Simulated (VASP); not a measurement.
# CuO: single point with PBEsol+U

CuO:

```
CELL_PARAMETERS angstrom
2.55255 0.00000 0.00000
0.00000 2.55255 0.00000
0.00000 0.00000 2.55255
ATOMIC_POSITIONS crystal
Cu 0.00000 0.00000 0.00000
O 0.50000 0.50000 0.50000
```

| Quantity | Value |
| --- | --- |
| Program | VASP 6.6.1 |
| Task | single point |
| Functional | PBEsol |
| Potentials or basis | VASP PAW PBE potentials, release 64 (Cu, O) |
| Cutoff | 600 eV |
| k mesh | 7 × 7 × 7 |
| Occupations | gaussian, width 0.05 eV |
| Spin | no spin polarisation |
| Hubbard terms | Cu d U = 4.0 eV |
| Dipole correction | no |
| Further INCAR settings | ALGO = Normal; EDIFF = 1e-06; NBANDS = 16 |

| Quantity | Value |
| --- | --- |
| Pressure | 4.7 GPa |
| Band gap on the k mesh | zero (an odd number of electrons rules out a gap without spin polarisation) |

Levels at points of the mesh, in eV from the Fermi level:
```
           k point  band 5  band 6  band 7  band 8  band 9  band 10  band 11  band 12  band 13  band 14
(0.00, 0.00, 0.00)   -2.20   -2.20   -1.78   -1.78   -1.78     1.82    15.93    15.93    21.48    21.48
```

Eigenvalues of the final occupation matrices:
| site | spin | trace | eigenvalues |
| --- | --- | --- | --- |
| site 1 d | 1 | 4.66 | 0.92 0.92 0.92 0.96 0.96 |
| site 1 d | 2 | 4.66 | 0.92 0.92 0.92 0.96 0.96 |

Wall time 5.5 s on 1 thread of Intel Xeon 8481C, with other jobs on the host, peak memory 0.12 GiB.

Caveat: the cell stands under pressure; the PAW data sets were made with another functional, which shifts forces and pressure a little; an odd number of electrons without spin polarisation forces a metal; a magnetic or distorted state may lie lower; U without spin polarisation on a metal has little footing.
